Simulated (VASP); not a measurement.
Ti3C: relaxation of cell and atoms with PBE

Crystal: Ti3C.

```
Ti C
1.0
     0.00000    3.11922    3.11922
     3.11922    0.00000    3.11922
     3.11922    3.11922    0.00000
Ti C
3 1
Direct
  0.25000 0.25000 0.25000
  0.75000 0.75000 0.75000
  0.50000 0.50000 0.50000
  0.00000 0.00000 0.00000
```

The cell was generated, and may not be a known phase.

| Quantity | Value |
| --- | --- |
| Program | VASP 6.6.1 |
| Task | relaxation of cell and atoms |
| Functional | PBE |
| Potentials or basis | VASP PAW PBE potentials, release 64 (Ti_sv, C) |
| Cutoff | 600 eV |
| k mesh | 5 × 5 × 5 |
| Occupations | gaussian, width 0.2 eV |
| Spin | no spin polarisation |
| Dipole correction | no |
| Further INCAR settings | ALGO = Normal; EDIFF = 1e-07; IBRION = 2; EDIFFG = -0.08; NSW = 36; ISIF = 3 |

```json
{"Relaxed volume": "12.73 Å³/atom", "Relaxed cell": "a = 4.161 Å, b = 4.161 Å, c = 4.161 Å, α = 60.00°, β = 60.00°, γ = 60.00°", "Space group after relaxing (to 0.1 Å)": "Fm-3m (No. 225)", "Energy gained by relaxing": "148.2 meV/atom", "Ionic steps": "3", "Pressure after relaxing": "0.2 GPa", "Band gap on the k mesh": "zero (bands 20 and 21 overlap by 0.56 eV)"}
```

Step by step:
| step | energy change (eV) | largest force (eV/Å) | pressure (GPa) | volume (Å³) |
| --- | --- | --- | --- | --- |
| 1 | 0.0000 | 0.0000 | -16.60 | 60.70 |
| 2 | -0.5033 | 0.0000 | 9.64 | 47.91 |
| 3 | -0.5927 | 0.0000 | 0.23 | 50.94 |

Final structure:
```
CELL_PARAMETERS angstrom
0.00000 2.94216 2.94216
2.94216 0.00000 2.94216
2.94216 2.94216 0.00000
ATOMIC_POSITIONS crystal
Ti 0.25000 0.25000 0.25000
Ti 0.75000 0.75000 0.75000
Ti 0.50000 0.50000 0.50000
C 0.00000 0.00000 0.00000
```

Levels at points of the mesh, in eV from the Fermi level:
```
           k point  band 18  band 19  band 20  band 21  band 22  band 23
(0.00, 0.00, 0.00)    -2.36    -0.27     0.08     0.08     0.08     3.19
```

Run time: 61 s on 1 thread of Intel(R) Xeon(R) Processor (Emerald Rapids), on a shared host, peak memory 0.22 GiB.

Caveat: the volume moved by over 15 % at a fixed basis, so the end points are rough.
